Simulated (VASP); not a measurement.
# MnO (Fm-3m) in VASP: single point with PBEsol+U

Aim: the single point of MnO with PBEsol+U.

Everything below comes from runs of VASP 6.6.1. Logs are shortened: lines on timing, memory, paths and dates and some standing lists are left out, and cuts for length are marked.

### 1 The cell of the first run

It takes space group Fm-3m (No. 225, cubic). The conventional cell has a = 4.446 Å, b = 4.446 Å, c = 4.446 Å, α = 90.00°, β = 90.00°, γ = 90.00°. Within 2.9 Å of Mn (site symmetry m-3m) lie 6 O at 2.22 Å. O (site symmetry m-3m) has 6 Mn at 2.22 Å within 2.9 Å.

### 2 Single point, PBEsol+U, collinear spin, ferromagnetic start

INCAR

```
SYSTEM = MnO
  PREC = Accurate
  ENCUT = 600
  EDIFF = 1E-6
  ISMEAR = 1
  SIGMA = 0.1
  LREAL = .FALSE.
  LASPH = .TRUE.
  NELM = 200
  ALGO = Normal
  ISIF = 2
  LWAVE = .FALSE.
  LCHARG = .TRUE.
  ISPIN = 2
  MAGMOM = 4 0
  LORBIT = 11
  LMAXMIX = 4
  LDAU = .TRUE.
  LDAUTYPE = 2
  LDAUL = 2 -1
  LDAUU = 1 0
  LDAUJ = 0 0
  LDAUPRINT = 1
  GGA = PS
  LELF = .TRUE.
  LVHAR = .TRUE.
  NBANDS = 20
  GGA_COMPAT = .FALSE.
```

KPOINTS

```
regular mesh
0
G
  9 9 9
  0 0 0
```

POSCAR

```
MnO
1.0
    0.0000000000      2.2230000000      2.2230000000
    2.2230000000      0.0000000000      2.2230000000
    2.2230000000      2.2230000000      0.0000000000
Mn O
1 1
Direct
    0.0000000000      0.0000000000      0.0000000000
    0.5000000000      0.5000000000      0.5000000000
```

Potentials or basis: VASP PAW PBE potentials, release 64 (Mn_pv, O).

Launch:

```
> cat potpaw_PBE.64/Mn_pv/POTCAR potpaw_PBE.64/O/POTCAR > POTCAR
> mpirun -np 1 vasp_std > vasp.out
```

OUTCAR:

```text
SYSTEM = MnO
   PREC = Accurate
   ENCUT = 600
   EDIFF = 1E-6
   ISMEAR = 1
   LREAL = .FALSE.
   LASPH = .TRUE.
   NELM = 200
   ISIF = 2
   ISPIN = 2
   LORBIT = 11
   GGA = PS

 ion  position               nearest neighbor table
   1  0.000  0.000  0.000-   2 2.22   2 2.22   2 2.22   2 2.22   2 2.22   2 2.22
   2  0.500  0.500  0.500-   1 2.22   1 2.22   1 2.22   1 2.22   1 2.22   1 2.22

  LATTYP: Found a face centered cubic cell.
 ALAT       =     4.4460000000

  Lattice vectors:

 A1 = (   0.0000000000,   2.2230000000,   2.2230000000)
 A2 = (   2.2230000000,   0.0000000000,   2.2230000000)
 A3 = (   2.2230000000,   2.2230000000,   0.0000000000)

Analysis of symmetry for initial positions (statically):
=====================================================================
 Subroutine PRICEL returns:
 Original cell was already a primitive cell.

 Routine SETGRP: Setting up the symmetry group for a
 face centered cubic supercell.

 Subroutine GETGRP returns: Found 48 space group operations
 (whereof 48 operations were pure point group operations)
 out of a pool of 48 trial point group operations.

The static configuration has the point symmetry O_h .

Analysis of symmetry for dynamics (positions and initial velocities):
=====================================================================
 Subroutine PRICEL returns:
 Original cell was already a primitive cell.

 Routine SETGRP: Setting up the symmetry group for a
 face centered cubic supercell.

 Subroutine GETGRP returns: Found 48 space group operations
 (whereof 48 operations were pure point group operations)
 out of a pool of 48 trial point group operations.

The dynamic configuration has the point symmetry O_h .

Analysis of structural, dynamic, and magnetic symmetry:
=====================================================================
 Subroutine PRICEL returns:
 Original cell was already a primitive cell.

 Routine SETGRP: Setting up the symmetry group for a
[... 173 lines left out ...]
  o =  0.0322  v =  0.0000  0.0000  0.0000  0.0000  0.0000  0.0000 -0.0415  0.0000 -0.9991  0.0000      0.0000  0.0000  0.0000  0.0000  0.0000  0.0000  0.0000  0.0000  0.0000  0.0000
  o =  0.0911  v =  0.0000  0.0000  0.0000  0.0000  0.0000  0.0000  0.0000 -0.0051  0.0000  1.0000      0.0000  0.0000  0.0000  0.0000  0.0000  0.0000  0.0000  0.0000  0.0000  0.0000
  o =  0.0911  v =  0.0000  0.0000  0.0000  0.0000  0.0000  0.0000 -0.0000  1.0000  0.0000  0.0051      0.0000  0.0000  0.0000  0.0000  0.0000  0.0000  0.0000  0.0000  0.0000  0.0000
  o =  0.9293  v =  0.0000 -0.8429 -0.0000 -0.5381 -0.0000  0.0000  0.0000  0.0000  0.0000  0.0000      0.0000  0.0000  0.0000  0.0000  0.0000  0.0000  0.0000  0.0000  0.0000  0.0000
  o =  0.9293  v =  1.0000  0.0000  0.0000  0.0000  0.0000  0.0000  0.0000  0.0000  0.0000  0.0000      0.0000  0.0000  0.0000  0.0000  0.0000  0.0000  0.0000  0.0000  0.0000  0.0000
  o =  0.9293  v =  0.0000 -0.5381 -0.0000  0.8429 -0.0000  0.0000  0.0000  0.0000  0.0000  0.0000      0.0000  0.0000  0.0000  0.0000  0.0000  0.0000  0.0000  0.0000  0.0000  0.0000
  o =  0.9586  v =  0.0000  0.0000 -1.0000  0.0000  0.0066  0.0000  0.0000  0.0000  0.0000  0.0000      0.0000  0.0000  0.0000  0.0000  0.0000  0.0000  0.0000  0.0000  0.0000  0.0000
  o =  0.9586  v =  0.0000  0.0000 -0.0066  0.0000 -1.0000  0.0000  0.0000  0.0000  0.0000  0.0000      0.0000  0.0000  0.0000  0.0000  0.0000  0.0000  0.0000  0.0000  0.0000  0.0000

 number of electron      18.9999997 magnetization       4.9413538

 Free energy of the ion-electron system (eV)
  ---------------------------------------------------
  ext. energy  EPLUGINS =         0.00000000
  ---------------------------------------------------
  free energy    TOTEN  =       -16.91148737 eV

  energy without entropy =      -16.91052443  energy(sigma->0) =      -16.91116639

 E-fermi :   7.3409     XC(G=0): -12.0734

 val. band max:        7.3156535568   @ k =  -0.3333   0.1111   0.0000
 cond. band min:       7.3433468449   @ k =   0.4444   0.0000   0.0000
 fundamental gap:      0.0276932881
 Fermi energy:         7.3409405096

 spin component 1

 k-point     1 :       0.0000    0.0000    0.0000
  band No.  band energies     occupation
      1     -42.8058      1.00000
      2     -42.8058      1.00000
      3     -42.8058      1.00000
      4     -12.7205      1.00000
      5       3.7426      1.00000
      6       3.7426      1.00000
[... 1097 lines left out ...]
     19      34.1234      0.00000
     20      35.8139      0.00000

 [... further k-points ...]

------------------------ aborting loop because EDIFF is reached ----------------------------------------

  FORCE on cell =-STRESS in cart. coord.  units (eV):
  Direction    XX          YY          ZZ          XY          YZ          ZX
  --------------------------------------------------------------------------------------
  -------------------------------------------------------------------------------------
  Total       -0.3221903     -0.3221903     -0.3221903     -0.0000000     -0.0000000      0.0000000
  in kB      -23.4949596    -23.4949596    -23.4949596     -0.0000000     -0.0000000      0.0000000
  external PRESSURE =     -23.4949596 kB  Pullay stress =       0.0000000 kB

 VOLUME and BASIS-vectors are now :
 -----------------------------------------------------------------------------
  energy-cutoff  :      600.00
  volume of cell :       21.97
      direct lattice vectors                 reciprocal lattice vectors
     0.000000000  2.223000000  2.223000000    -0.224921278  0.224921278  0.224921278
     2.223000000  0.000000000  2.223000000     0.224921278 -0.224921278  0.224921278
     2.223000000  2.223000000  0.000000000     0.224921278  0.224921278 -0.224921278

 POSITION                                       TOTAL-FORCE (eV/Angst)
 -----------------------------------------------------------------------------------
      0.00000      0.00000      0.00000        -0.000000      0.000000     -0.000000
      2.22300      2.22300      2.22300         0.000000     -0.000000      0.000000
 -----------------------------------------------------------------------------------
    total drift:                                0.000000      0.000000      0.000000

  FREE ENERGIE OF THE ION-ELECTRON SYSTEM (eV)
  ---------------------------------------------------
  free  energy   TOTEN  =       -16.9114873707 eV

  energy  without entropy=      -16.9105244290  energy(sigma->0) =      -16.91116639

 total charge

# of ion       s       p       d       tot
------------------------------------------
    1        0.208   6.184   4.963  11.355
    2        1.550   3.412   0.000   4.962
--------------------------------------------------
tot          1.759   9.595   4.963  16.317

 magnetization (x)

# of ion       s       p       d       tot
------------------------------------------
    1        0.033   0.027   4.418   4.477
    2        0.028   0.177   0.000   0.205
--------------------------------------------------
tot          0.062   0.203   4.418   4.683
```

stdout:

```text
POSCAR found type information on POSCAR MnO
 POSCAR found :  2 types and       2 ions
 scaLAPACK will be used
 -----------------------------------------------------------------------------
|                                                                             |
|                                                                             |
|     You enforced a specific xc type in the INCAR file but a different       |
|     I HOPE YOU KNOW WHAT YOU ARE DOING!                                     |
|                                                                             |
 -----------------------------------------------------------------------------

 LDA part: xc-table for (Slater+PW92), standard interpolation
 POSCAR, INCAR and KPOINTS ok, starting setup
 FFT: planning ... GRIDC
 FFT: planning ... GRID_SOFT
 FFT: planning ... GRID
 WAVECAR not read
 entering main loop
```

Wall time 65 s (1 thread of Intel Xeon 8481C, shared host); peak memory 0.19 GiB.

Results:

```
Free energy                                           : -16.9115 eV
Pressure                                              : -2.3 GPa
Net moment                                            : 4.94 μB per cell
Site moments                                          : Mn +4.48; O +0.20 μB
Valence electrons inside the program's atomic spheres : Mn 11.36; O 4.96
```

Eigenvalues of the final occupation matrices:
| site | spin | trace | eigenvalues |
| --- | --- | --- | --- |
| site 1 d | 1 | 4.71 | 0.93 0.93 0.93 0.96 0.96 |
| site 1 d | 2 | 0.28 | 0.03 0.03 0.03 0.09 0.09 |

Caveat: the PAW data sets were made with another functional, which shifts forces and pressure a little; a cell with one magnetic atom can't hold antiferromagnetic order, which such compounds often take. The state reached can hang on the start; a lower one may exist.
